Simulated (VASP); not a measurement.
A run of VASP 6.6.1:

Contents of INCAR:

```
PREC     = Accurate       # precision mode
ENCUT    = 600            # plane-wave cutoff, eV
EDIFF    = 1E-6           # SCF threshold, eV
ISMEAR   = 0              # smearing method
SIGMA    = 0.01           # smearing width, eV
LREAL    = False          # projectors in reciprocal space
LASPH    = True           # aspherical terms in the spheres
NELM     = 120            # most SCF steps
ALGO     = Normal         # electronic algorithm
ISIF     = 2              # what is computed and relaxed
LWAVE    = False          # write WAVECAR
LCHARG   = False          # write CHGCAR
NBANDS   = 33             # bands
GGA_COMPAT= False
```

Contents of KPOINTS:

```
regular mesh
0
Gamma
  4 4 3
```

The input POSCAR:

```
ScOF
1.0
    3.6275200000      0.0000000000      0.0000000000
    0.0000000000      3.6275200000      0.0000000000
    0.0000000000      0.0000000000      5.1721960000
Sc O F
2 2 2
Direct
    0.5000000000      0.0000000000      0.7058540000
    0.0000000000      0.5000000000      0.2941460000
    0.0000000000      0.0000000000      0.5000000000
    0.5000000000      0.5000000000      0.5000000000
    0.5000000000      0.5000000000      0.0000000000
    0.0000000000      0.0300000000      0.0000000000
```

Potentials or basis: VASP PAW LDA potentials, release 64 (Sc_sv, O, F).

Command:

```sh
$ cat potpaw_LDA.64/Sc_sv/POTCAR potpaw_LDA.64/O/POTCAR potpaw_LDA.64/F/POTCAR > POTCAR
$ mpirun -np 1 vasp_std > vasp.out
```

Hardware: 1 thread of Intel Xeon 8481C, with other jobs on the host.

Task: How long does it take, and how much memory?

Result: Run time: 2.1 min on 1 thread of Intel Xeon 8481C, with other jobs on the host, peak memory 0.19 GiB. Counts: scf iterations 15, k points 21.
